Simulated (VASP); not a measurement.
In2SnTe3: relaxation of cell and atoms with PBE

The system is In2SnTe3.

```xyz
6
Lattice="4.3781 0.0000 0.0000 0.0000 4.3781 0.0000 0.0000 0.0000 9.6453" Properties=species:S:1:pos:R:3 pbc="T T T"
In    0.0000    2.1890    7.0555
In    2.1890    0.0000    2.5898
Sn    0.0000    0.0000    0.0000
Te    0.0000    2.1890    3.6990
Te    2.1890    0.0000    5.9463
Te    2.1890    2.1890    0.0000
```

The cell was generated, and may not be a known phase.

```yaml
Program: VASP 6.6.1
Task: relaxation of cell and atoms
Functional: PBE
Potentials_or_basis: VASP PAW PBE potentials, release 64 (In_d, Sn_d, Te)
Cutoff: 600 eV
k_mesh: 4 × 4 × 2
Occupations: gaussian, width 0.1 eV
Spin: no spin polarisation
Dipole_correction: no
Further_INCAR_settings: ALGO = Normal; EDIFF = 1e-06; IBRION = 2; EDIFFG = -0.04; NSW = 90; ISIF = 3
```

```json
{"Relaxed volume": "33.19 Å³/atom", "Relaxed cell": "a = 4.345 Å, b = 4.345 Å, c = 10.548 Å, α = 90.00°, β = 90.00°, γ = 90.00°", "Space group after relaxing (to 0.1 Å)": "P-4m2 (No. 115)", "Energy gained by relaxing": "149.1 meV/atom", "Ionic steps": "46", "Pressure after relaxing": "0.0 GPa", "Largest force after relaxing": "0.033 eV/Å", "Band gap on the k mesh": "zero (bands 29 and 30 overlap by 1.80 eV)"}
```

Forces in eV/Å, atoms in the order of the input:
```
In   0.000  0.000 -0.033
In   0.000  0.000  0.033
Sn   0.000  0.000  0.000
Te   0.000  0.000 -0.007
Te   0.000  0.000  0.007
Te   0.000  0.000  0.000
```

Step by step:
| step | energy change (eV) | largest force (eV/Å) | pressure (GPa) | volume (Å³) |
| --- | --- | --- | --- | --- |
| 1 | 0.0000 | 0.8834 | -0.47 | 184.88 |
| 3 | -0.2908 | 0.4877 | 2.24 | 175.13 |
| 5 | -0.4869 | 0.3081 | 0.47 | 185.57 |
| 7 | -0.5203 | 0.2493 | -0.69 | 196.06 |
| 9 | -0.5243 | 0.2557 | -0.40 | 193.19 |
| 11 | -0.6058 | 0.2400 | -0.47 | 191.74 |
| 13 | -0.6424 | 0.1293 | -0.29 | 190.33 |
| 15 | -0.6497 | 0.0578 | 0.57 | 187.44 |
| 17 | -0.6595 | 0.0564 | 0.27 | 190.04 |
| 19 | -0.6680 | 0.1447 | 0.13 | 196.03 |
| 21 | -0.6970 | 0.2451 | -0.61 | 203.62 |
| 23 | -0.7360 | 0.2986 | -1.62 | 215.68 |
| 25 | -0.7471 | 0.2679 | -1.80 | 218.72 |
| 27 | -0.7498 | 0.2421 | -1.93 | 220.68 |
| 29 | -0.7828 | 0.2049 | -1.71 | 219.56 |
| 31 | -0.8670 | 0.0234 | -0.60 | 214.50 |
| 33 | -0.8700 | 0.0221 | -0.30 | 213.41 |
| 35 | -0.8736 | 0.0593 | -0.16 | 211.81 |
| 37 | -0.8767 | 0.1447 | 0.02 | 209.00 |
| 39 | -0.8827 | 0.1504 | -0.20 | 205.18 |
| 41 | -0.8867 | 0.1141 | 0.10 | 201.72 |
| 43 | -0.8911 | 0.0903 | -0.18 | 201.61 |
| 45 | -0.8938 | 0.0501 | 0.12 | 199.07 |
| 46 | -0.8946 | 0.0332 | 0.04 | 199.13 |

Final structure:
```
In Sn Te
1.0
     4.34492    0.00000    0.00000
     0.00000    4.34492    0.00000
     0.00000    0.00000   10.54792
In Sn Te
2 1 3
Cartesian
  0.0000 2.1725 6.5639
  2.1725 0.0000 3.9840
  0.0000 0.0000 0.0000
  0.0000 2.1725 3.5102
  2.1725 0.0000 7.0377
  2.1725 2.1725 0.0000
```

Levels at points of the mesh, in eV from the Fermi level:
```csv
k point,band 27,band 28,band 29,band 30,band 31,band 32
"(0.00, 0.00, 0.00)",-1.82,-1.82,-1.67,-0.63,1.67,3.27
"(0.50, 0.00, 0.00)",-1.02,-0.63,0.14,0.63,0.74,1.40
"(0.50, 0.50, 0.00)",-3.71,-1.36,-1.36,-1.20,0.51,2.51
"(0.00, 0.00, 0.50)",-1.73,-1.73,-1.36,-0.81,1.72,2.88
"(0.50, 0.00, 0.50)",-0.98,0.12,0.41,0.60,0.71,1.31
"(0.50, 0.50, 0.50)",-3.55,-1.62,-1.62,-1.39,0.21,3.40
```

It took 24 min on 1 thread of Intel(R) Xeon(R) 6975P-C (Granite Rapids), with other jobs on the host, peak memory 0.39 GiB.

Caveat: spin-orbit coupling is left out, which moves the levels of the heavy elements.
